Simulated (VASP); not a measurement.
# InBiSe4 (I222) in VASP: single point with PBE

Aim: the single point of InBiSe4 with PBE.

Everything below comes from runs of VASP 6.6.1. Logs are shortened: lines on timing, memory, paths and dates and some standing lists are left out, and cuts for length are marked.

## Step 1: The cell of the first run

Symmetry: I222, No. 23, orthorhombic system. Conventional cell: a = 6.354 Å, b = 6.949 Å, c = 10.104 Å, α = 90.00°, β = 90.00°, γ = 90.00°. Within 3.5 Å of In (site symmetry 222) lie 4 Se at 2.66 Å and 2 Bi at 3.47 Å. Within 3.5 Å of Bi (site symmetry 222) lie 4 Se at 2.63 Å and 2 In at 3.47 Å. Se (site symmetry 1) has 1 Bi at 2.63 Å and 1 In at 2.66 Å within 3.5 Å.

## Step 2: Single point, PBE

Contents of INCAR:

```
PREC     = Accurate       # precision mode
ENCUT    = 500            # plane-wave cutoff, eV
EDIFF    = 1E-6           # SCF threshold, eV
ISMEAR   = 0              # smearing method
SIGMA    = 0.15           # smearing width, eV
LREAL    = False          # projectors in reciprocal space
LASPH    = True           # aspherical terms in the spheres
NELM     = 120            # most SCF steps
ALGO     = Normal         # electronic algorithm
ISIF     = 2              # what is computed and relaxed
LWAVE    = False          # write WAVECAR
LCHARG   = True           # write CHGCAR
GGA      = PE             # functional
LELF     = True           # ELF
LVHAR    = True         
NBANDS   = 35             # bands
GGA_COMPAT= False
```

Contents of KPOINTS:

```
regular mesh
0
Gamma
  3 3 3
```

Contents of POSCAR:

```
InBiSe4
1.0
   -3.1769890184      3.4743315103      5.0518010889
    3.1769890184     -3.4743315103      5.0518010889
    3.1769890184      3.4743315103     -5.0518010889
In Bi Se
1 1 4
Direct
    0.0000000000      0.0000000000      0.0000000000
    0.5000000000      0.0000000000      0.5000000000
    0.8868694809      0.9167480920      0.5247745991
    0.6080265071      0.0832519080     -0.0298786111
    0.3919734929      0.3620948818      0.4752254009
    0.1131305191      0.6379051182      1.0298786111
```

Potentials or basis: VASP PAW PBE potentials, release 64 (In_d, Bi_d, Se).

Launch:

```bash
$ cat potpaw_PBE.64/In_d/POTCAR potpaw_PBE.64/Bi_d/POTCAR potpaw_PBE.64/Se/POTCAR > POTCAR
$ mpirun -np 1 vasp_std > vasp.out
```

OUTCAR:

```text
PREC = Accurate
   ENCUT = 500
   EDIFF = 1E-6
   ISMEAR = 0
   LREAL = False
   LASPH = True
   NELM = 120
   ISIF = 2
   GGA = PE

 ion  position               nearest neighbor table
   1  0.000  0.000  0.000-   6 2.66   4 2.66   5 2.66   3 2.66   2 3.47   2 3.47
   2  0.500  0.000  0.500-   5 2.63   4 2.63   6 2.63   3 2.63   1 3.47   1 3.47
   3  0.887  0.917  0.525-   2 2.63   1 2.66
   4  0.608  0.083  0.970-   2 2.63   1 2.66
   5  0.392  0.362  0.475-   2 2.63   1 2.66
   6  0.113  0.638  0.030-   2 2.63   1 2.66

  LATTYP: Found a body centered orthorhombic cell.
 ALAT       =     6.3539780368
 B/A-ratio  =     1.0935925463
 C/A-ratio  =     1.5901223012

  Lattice vectors:

 A1 = (  -3.1769890184,   3.4743315103,   5.0518010889)
 A2 = (   3.1769890184,  -3.4743315103,   5.0518010889)
 A3 = (   3.1769890184,   3.4743315103,  -5.0518010889)

Analysis of symmetry for initial positions (statically):
=====================================================================
 Subroutine PRICEL returns:
 Original cell was already a primitive cell.

 Routine SETGRP: Setting up the symmetry group for a
 body centered orthorhombic supercell.

 Subroutine GETGRP returns: Found  4 space group operations
 (whereof  4 operations were pure point group operations)
 out of a pool of  8 trial point group operations.

The static configuration has the point symmetry D_2 .

Analysis of symmetry for dynamics (positions and initial velocities):
=====================================================================
 Subroutine PRICEL returns:
 Original cell was already a primitive cell.

 Routine SETGRP: Setting up the symmetry group for a
 body centered orthorhombic supercell.

 Subroutine GETGRP returns: Found  4 space group operations
 (whereof  4 operations were pure point group operations)
 out of a pool of  8 trial point group operations.

The dynamic configuration has the point symmetry D_2 .

 Subroutine INISYM returns: Found  4 space group operations
 (whereof  4 operations are pure point group operations),
 and found     1 'primitive' translations

----------------------------------------------------------------------------------------

                                     Primitive cell

  volume of cell :     223.0454

  direct lattice vectors                    reciprocal lattice vectors
    -3.176989018  3.474331510  5.051801089     0.000000000  0.143912577  0.098974602
     3.176989018 -3.474331510  5.051801089     0.157381721  0.000000000  0.098974602
     3.176989018  3.474331510 -5.051801089     0.157381721  0.143912577  0.000000000

  length of vectors
     6.905427786  6.905427786  6.905427786     0.174661963  0.185916589  0.213260019

  position of ions in fractional coordinates (direct lattice)
     0.000000000  0.000000000  0.000000000
     0.500000000  0.000000000  0.500000000
     0.886869481  0.916748092  0.524774599
     0.608026507  0.083251908  0.970121389
     0.391973493  0.362094882  0.475225401
     0.113130519  0.637905118  0.029878611

  ion indices of the primitive-cell ions
   primitive index   ion index
                 1           1
                 2           2
                 3           3
                 4           4
                 5           5
                 6           6

----------------------------------------------------------------------------------------

 KPOINTS: regular mesh

Automatic generation of k-mesh.
 Grid dimensions read from file:
 generate k-points for:    3    3    3

 Generating k-lattice:

  Cartesian coordinates                     Fractional coordinates (reciprocal lattice)
     0.000000000  0.047970859  0.032991534     0.333333333  0.000000000  0.000000000
     0.052460574  0.000000000  0.032991534     0.000000000  0.333333333 -0.000000000
     0.052460574  0.047970859  0.000000000     0.000000000 -0.000000000  0.333333333

  Length of vectors
     0.058220654  0.061972196  0.071086673

  Shift w.r.t. Gamma in fractional coordinates (k-lattice)
     0.000000000  0.000000000  0.000000000

 Subroutine IBZKPT returns following result:
 ===========================================

 Found      8 irreducible k-points:

 Following reciprocal coordinates:
            Coordinates               Weight
  0.000000  0.000000  0.000000      1.000000
  0.333333  0.000000 -0.000000      4.000000
  0.000000  0.333333 -0.000000      4.000000
  0.333333  0.333333 -0.000000      8.000000
 -0.333333  0.333333 -0.000000      4.000000
 -0.333333  0.333333  0.333333      2.000000
  0.333333 -0.333333  0.333333      2.000000
 -0.333333 -0.333333  0.333333      2.000000
   k-points           NKPTS =      8   k-points in BZ     NKDIM =      8   number of bands    NBANDS=     35
   number of dos      NEDOS =    301   number of ions     NIONS =      6
   total plane-waves  NPLWV = 125000
   dimension x,y,z NGX =    50 NGY =   50 NGZ =   50
   dimension x,y,z NGXF=   100 NGYF=  100 NGZF=  100
   ions per type =               1   1   4
   NGX,Y,Z   is equivalent  to a cutoff of  12.04, 12.04, 12.04 a.u.
   NGXF,Y,Z  is equivalent  to a cutoff of  24.07, 24.07, 24.07 a.u.
 SYSTEM =  unknown system
   PREC   = accura    normal or accurate (medium, high low for compatibility)
   ISTART =      0    job   : 0-new  1-cont  2-samecut
   ICHARG =      2    charge: 1-file 2-atom 10-const
   ISPIN  =      1    spin polarized calculation?
   LNONCOLLINEAR =      F non collinear calculations
   LSORBIT =      F    spin-orbit coupling
   LASPH  =      T    aspherical Exc in radial PAW
   ENCUT  =  500.0 eV  36.75 Ry    6.06 a.u.  12.59 12.59 12.59*2*pi/ulx,y,z
   NELM   =    120;   NELMIN=  2; NELMDL= -5     # of ELM steps
   EDIFF  = 0.1E-05   stopping-criterion for ELM
   LREAL  =      F    real-space projection
   EDIFFG = 0.1E-04   stopping-criterion for IOM
   NSW    =      0    number of steps for IOM
   IBRION =     -1    ionic relax: 0-MD 1-quasi-New 2-CG
   NFREE  =      0    steps in history (QN), initial steepest desc. (CG)
   ISIF   =      2    stress and relaxation
   ISYM   =      2    0-nonsym 1-usesym 2-fastsym
   POTIM  = 0.5000    time-step for ionic-motion
   TEBEG  =    0.0;   TEEND  =   0.0 temperature during run
   PSTRESS=    0.0 pullay stress
   NELECT =      52.0000    total number of electrons
   NUPDOWN=      -1.0000    fix difference up-down
   EMIN   =  10.00;   EMAX   =-10.00  energy-range for DOS
   EFERMI =   0.00;   METHOD = LEGACY
   ISMEAR =     0;   SIGMA  =   0.15  broadening in eV -4-tet -1-fermi 0-gaus
   EFERMI_NEDOS =   21; number of points for ismear=-14 and -15
   IALGO  =     38    algorithm
   IMIX   =      4    mixing-type and parameters
     AMIX     =   0.40;   BMIX     =  1.00
     AMIX_MAG =   1.60;   BMIX_MAG =  1.00
  volume/ion in A,a.u.               =      37.17       250.86
  Fermi-wavevector in a.u.,A,eV,Ry     =   1.007577  1.904044 13.812788  1.015211
  Thomas-Fermi vector in A             =   2.140390
   LORBIT       =      0    0 simple, 1 ext, 2 COOP (PROOUT), +10 PAW based schemes
   GGA     = PE    functional components
   LHFCALC =     F    Hartree Fock is set to
   AEXX    =    0.0000 exact exchange contribution
   IVDW    =     0    specifies the selected vdW correction
   LEPSILON=     F    determine dielectric tensor
   LRPA    =     F    only Hartree local field effects (RPA)
 non-spin polarized calculation
 Gauss-broadening in eV      SIGMA  =   0.15
  energy-cutoff  :      500.00
  volume of cell :      223.05
 maximum number of plane-waves:      5681
 NGX is ok and might be reduce to    50

 number of electron      52.0000000 magnetization

 Free energy of the ion-electron system (eV)
  ---------------------------------------------------
  ext. energy  EPLUGINS =         0.00000000
  ---------------------------------------------------
  free energy    TOTEN  =       -20.92895010 eV

  energy without entropy =      -20.92738526  energy(sigma->0) =      -20.92816768

 E-fermi :   1.3723     XC(G=0):  -7.7506

 val. band max:        1.1710737224   @ k =   0.0000   0.0000   0.0000
 cond. band min:       1.5983886677   @ k =   0.3333  -0.3333   0.3333
 fundamental gap:      0.4273149454
 Fermi energy:         1.3722705912

 k-point     1 :       0.0000    0.0000    0.0000
  band No.  band energies     occupation
      1     -21.8969      2.00000
      2     -21.8955      2.00000
      3     -21.8947      2.00000
      4     -21.8505      2.00000
      5     -21.8417      2.00000
      6     -12.8758      2.00000
[... 27 lines left out ...]
     34       7.3102      0.00000
     35       7.7740      0.00000

 k-point     2 :       0.3333    0.0000   -0.0000
  band No.  band energies     occupation
      1     -21.8968      2.00000
      2     -21.8954      2.00000
      3     -21.8945      2.00000
      4     -21.8500      2.00000
      5     -21.8417      2.00000
      6     -12.8807      2.00000
[... 27 lines left out ...]
     34       6.9130      0.00000
     35       7.9397      0.00000

 k-point     3 :       0.0000    0.3333   -0.0000
  band No.  band energies     occupation
      1     -21.8969      2.00000
      2     -21.8954      2.00000
      3     -21.8946      2.00000
      4     -21.8505      2.00000
      5     -21.8417      2.00000
      6     -12.8770      2.00000
[... 27 lines left out ...]
     34       6.9564      0.00000
     35       7.8817      0.00000

 k-point     4 :       0.3333    0.3333   -0.0000
  band No.  band energies     occupation
      1     -21.8968      2.00000
      2     -21.8954      2.00000
      3     -21.8945      2.00000
      4     -21.8500      2.00000
      5     -21.8417      2.00000
      6     -12.8814      2.00000
[... 27 lines left out ...]
     34       6.8119      0.00000
     35       8.4886      0.00000

 k-point     5 :      -0.3333    0.3333   -0.0000
  band No.  band energies     occupation
      1     -21.8968      2.00000
      2     -21.8955      2.00000
      3     -21.8945      2.00000
      4     -21.8500      2.00000
      5     -21.8417      2.00000
      6     -12.8808      2.00000
[... 27 lines left out ...]
     34       7.1177      0.00000
     35       8.0542      0.00000

 k-point     6 :      -0.3333    0.3333    0.3333
  band No.  band energies     occupation
      1     -21.8969      2.00000
      2     -21.8954      2.00000
      3     -21.8945      2.00000
      4     -21.8506      2.00000
      5     -21.8417      2.00000
      6     -12.8791      2.00000
[... 27 lines left out ...]
     34       6.8793      0.00000
     35       8.1670      0.00000

 k-point     7 :       0.3333   -0.3333    0.3333
  band No.  band energies     occupation
      1     -21.8968      2.00000
      2     -21.8954      2.00000
      3     -21.8944      2.00000
      4     -21.8500      2.00000
      5     -21.8417      2.00000
      6     -12.8825      2.00000
[... 27 lines left out ...]
     34       6.7002      0.00000
     35       7.8755      0.00000

 k-point     8 :      -0.3333   -0.3333    0.3333
  band No.  band energies     occupation
      1     -21.8968      2.00000
      2     -21.8954      2.00000
      3     -21.8945      2.00000
      4     -21.8506      2.00000
      5     -21.8417      2.00000
      6     -12.8796      2.00000
[... 27 lines left out ...]
     34       6.8806      0.00000
     35       7.3918      0.00000

------------------------ aborting loop because EDIFF is reached ----------------------------------------

  FORCE on cell =-STRESS in cart. coord.  units (eV):
  Direction    XX          YY          ZZ          XY          YZ          ZX
  --------------------------------------------------------------------------------------
  -------------------------------------------------------------------------------------
  Total        0.4364759     -0.1053886      0.2575762      0.0000000      0.0000000      0.0000000
  in kB        3.1352895     -0.7570267      1.8502192      0.0000000      0.0000000      0.0000000
  external PRESSURE =       1.4094940 kB  Pullay stress =       0.0000000 kB

 VOLUME and BASIS-vectors are now :
 -----------------------------------------------------------------------------
  energy-cutoff  :      500.00
  volume of cell :      223.05
      direct lattice vectors                 reciprocal lattice vectors
    -3.176989018  3.474331510  5.051801089     0.000000000  0.143912577  0.098974602
     3.176989018 -3.474331510  5.051801089     0.157381721  0.000000000  0.098974602
     3.176989018  3.474331510 -5.051801089     0.157381721  0.143912577  0.000000000

 POSITION                                       TOTAL-FORCE (eV/Angst)
 -----------------------------------------------------------------------------------
      0.00000      0.00000      0.00000         0.000000      0.000000     -0.000000
      0.00000      3.47433      0.00000         0.000000      0.000000     -0.000000
      1.76213      1.71943      6.46046        -0.041638      0.025248      0.003805
      1.41486      5.19376     -1.40866         0.041638      0.025248     -0.003805
      1.41486      1.75490      1.40866         0.041638     -0.025248      0.003805
      1.76213     -1.71943      3.64314        -0.041638     -0.025248     -0.003805
 -----------------------------------------------------------------------------------
    total drift:                                0.000000     -0.000000      0.000000

  FREE ENERGIE OF THE ION-ELECTRON SYSTEM (eV)
  ---------------------------------------------------
  free  energy   TOTEN  =       -20.9289500984 eV

  energy  without entropy=      -20.9273852587  energy(sigma->0) =      -20.92816768
```

It took 2.2 min on 1 thread of Intel Xeon 8481C, shared host; peak memory 0.37 GiB.

What came out:

```
Free energy            : -20.9290 eV
Pressure               : 0.1 GPa
Largest force          : 0.049 eV/Å
Band gap on the k mesh : 0.43 eV (least direct gap 0.68 eV)
```

Forces on the atoms (eV/Å):
```
In   0.000  0.000  0.000
Bi   0.000  0.000  0.000
Se  -0.042  0.025  0.004
Se   0.042  0.025 -0.004
Se   0.042 -0.025  0.004
Se  -0.042 -0.025 -0.004
```

Levels at points of the mesh, in eV from the valence-band top:
```
           k point  band 23  band 24  band 25  band 26  band 27  band 28  band 29  band 30
(0.00, 0.00, 0.00)    -0.89    -0.79    -0.14     0.00     0.68     2.31     2.96     4.00
```

Caveat: spin-orbit coupling is left out, which moves the levels of the heavy elements. A k mesh can miss the band edges.
